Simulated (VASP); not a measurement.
ZrH4:

```xyz
10
Lattice="4.1482 0.0000 0.0000 -2.0741 3.5925 0.0000 0.0000 0.0000 7.0316" Properties=species:S:1:pos:R:3 pbc="T T T"
Zr    0.0000    0.0000    0.0000
Zr    0.0000    0.0000    3.5158
H     2.0741    0.0000    0.0000
H    -1.0371    1.7962    0.0000
H     1.0371    1.7962    0.0000
H     2.0741    0.0000    3.5158
H    -1.0371    1.7962    3.5158
H     1.0371    1.7962    3.5158
H     0.0000    0.0000    5.4560
H     0.0000    0.0000    1.5756
```

The cell was generated, and may not be a known phase.

```yaml
Program: VASP 6.6.1
Task: relaxation of cell and atoms
Functional: PBE
Potentials_or_basis: VASP PAW PBE potentials, release 64 (Zr_sv, H)
Cutoff: 500 eV
k_mesh: 3 × 3 × 2
Occupations: gaussian, width 0.15 eV
Spin: no spin polarisation
```

At the start: pressure 7.7 GPa; volume 10.48 Å³/atom.

Q: Where does the relaxation end?

A: Over 5 steps the energy falls by 237.1 meV/atom and the volume is 11.27 Å³/atom (+7.6 %); space group P6/mmm (No. 191, to 0.1 Å) before and after.

Step by step:
```
step  energy change (eV)  largest force (eV/Å)  pressure (GPa)  volume (Å³)
   1              0.0000                5.9510            7.66       104.79
   2             -2.0768                1.8996            0.55       111.98
   3             -2.1261                1.1975            0.89       110.81
   4             -2.3449                0.3591            0.16       112.09
   5             -2.3709                0.0221           -0.01       112.73
```

Final structure:
```xyz
10
Lattice="4.0158 0.0000 0.0000 -2.0079 3.4778 0.0000 0.0000 0.0000 8.0717" Properties=species:S:1:pos:R:3 pbc="T T T"
Zr   -2.0079    3.4778    8.0717
Zr   -2.0079    3.4778    4.0358
H     0.0000    3.4778    8.0717
H    -1.0040    1.7389    8.0717
H     1.0040    1.7389    8.0717
H     0.0000    3.4778    4.0358
H    -1.0040    1.7389    4.0358
H     1.0040    1.7389    4.0358
H     0.0000    0.0000    6.0520
H     0.0000    0.0000    2.0196
```

Caveat: the k points lie up to 0.60 Å⁻¹ apart in the final cell.

Time and hardware: the PBE cell relaxation behind this (10 atoms in its input) took 2 min of wall time on one MPI rank of Intel Xeon (Emerald Rapids). The command was `mpirun -np 1 vasp_std > vasp.out`. The host was shared with other jobs, which can slow a run.
